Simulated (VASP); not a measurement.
Crystal: TaN (rocksalt type).

```
Ta N
1.0
     0.00000    2.15443    2.15443
     2.15443    0.00000    2.15443
     2.15443    2.15443    0.00000
Ta N
1 1
Direct
  0.00000 0.00000 0.00000
  0.50000 0.50000 0.50000
```

| Item | Value |
| --- | --- |
| Program | VASP 6.6.1 |
| Task | relaxation of cell and atoms |
| Functional | PBE |
| Potentials or basis | VASP PAW PBE potentials, release 64 (Ta_pv, N) |
| Cutoff | 600 eV |
| k mesh | 17 × 17 × 17 |
| Occupations | fermi-dirac, width 0.08 eV |
| Spin | no spin polarisation |

At the start: pressure 30.0 GPa; volume 10.00 Å³/atom.

Where does the relaxation end?

Over 17 steps the energy falls by 69.6 meV/atom and the volume is 10.80 Å³/atom (+8.0 %); space group Fm-3m (No. 225, to 0.1 Å) before and after.

Step by step:
| step | energy change (eV) | largest force (eV/Å) | pressure (GPa) | volume (Å³) |
| --- | --- | --- | --- | --- |
| 1 | 0.0000 | 0.0000 | 30.01 | 20.00 |
| 2 | 0.5003 | 0.0000 | -39.95 | 25.93 |
| 3 | -0.1385 | 0.0000 | -1.70 | 21.71 |
| 4 | -0.1391 | 0.0000 | -0.18 | 21.61 |
| 5 | -0.1391 | 0.0000 | 0.33 | 21.57 |
| 6 | -0.1391 | 0.0000 | 0.33 | 21.57 |
| 7 | -0.1391 | 0.0000 | 0.29 | 21.58 |
| 8 | -0.1391 | 0.0000 | 0.28 | 21.58 |
| 9 | -0.1391 | 0.0000 | 0.28 | 21.58 |
| 10 | -0.1391 | 0.0000 | 0.28 | 21.58 |
| 11 | -0.1391 | 0.0000 | 0.28 | 21.58 |
| 12 | -0.1391 | 0.0000 | 0.28 | 21.58 |
| 13 | -0.1391 | 0.0000 | 0.28 | 21.58 |
| 14 | -0.1391 | 0.0000 | 0.24 | 21.58 |
| 15 | -0.1391 | 0.0000 | 0.20 | 21.58 |
| 16 | -0.1391 | 0.0000 | 0.12 | 21.59 |
| 17 | -0.1392 | 0.0000 | -0.06 | 21.60 |

Final structure:
```yaml
crystal:
  lattice:
    - [0.00000, 2.21035, 2.21035]
    - [2.21035, 0.00000, 2.21035]
    - [2.21035, 2.21035, 0.00000]
  atoms:
    - { symbol: Ta, position: [0.00000, 0.00000, 0.00000] }
    - { symbol: N, position: [0.50000, 0.50000, 0.50000] }
```

Caveat: the highest band is partly filled, so the run has too few bands.

The PBE cell relaxation behind this (2 atoms in its input) took 84 s on one MPI rank of Intel Xeon 6975P-C (Granite Rapids). The command was `mpirun -np 1 vasp_std > vasp.out`. The host was shared, so the time is rough.
